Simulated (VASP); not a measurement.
Wanted: the native input for a VASP 6.6.1 run.

- Task: single point
- Functional: LDA
- Potentials or basis: VASP PAW LDA potentials, release 64 (Al, Ga_d, N)
- Cutoff: 600 eV
- k mesh: 12 × 12 × 6
- Occupations: methfessel-paxton, width 0.05 eV
- Spin: no spin polarisation
- Dipole correction: no
- Further INCAR settings: ALGO = Normal; EDIFF = 1e-06; NBANDS = 21

The structure of AlGaN2 lies in POSCAR:

```
AlGaN2
1.0
    3.1452826441      0.0000000000      0.0000000000
   -1.5726413220      2.7238946719      0.0000000000
    0.0000000000      0.0000000000      5.0968937300
Al Ga N
1 1 2
Direct
    0.0000000000      0.0000000000      0.9992637700
    0.6666666667      0.3333333333      0.4971742100
    0.6666666667      0.3333333333      0.1118036400
    0.0000000000      0.0000000000      0.6281583900
```

These files were run (other wordings do the same):

INCAR

```
SYSTEM = AlGaN2
  PREC = Accurate
  ENCUT = 600
  EDIFF = 1E-6
  ISMEAR = 1
  SIGMA = 0.05
  LREAL = .False.
  LASPH = .True.
  NELM = 120
  ALGO = Normal
  ISIF = 2
  LWAVE = .False.
  LCHARG = .True.
  LELF = .True.
  LVHAR = .True.
  NBANDS = 21
  GGA_COMPAT = .False.
```

KPOINTS

```
regular mesh
0
Gamma
  12 12 6
  0 0 0
```

Potentials or basis: VASP PAW LDA potentials, release 64 (Al, Ga_d, N).

Run with:

```console
$ cat potpaw_LDA.64/Al/POTCAR potpaw_LDA.64/Ga_d/POTCAR potpaw_LDA.64/N/POTCAR > POTCAR
$ mpirun -np 1 vasp_std > vasp.out
```

Results of the run:

* Pressure: -4.2 GPa
* Largest force: 0.153 eV/Å
* Band gap on the k mesh: 2.90 eV

Caveat: the cell stands under tension.

Wall time 110 s on 1 thread of Intel(R) Xeon(R) Processor (Emerald Rapids), with other jobs on the host, peak memory 0.23 GiB.
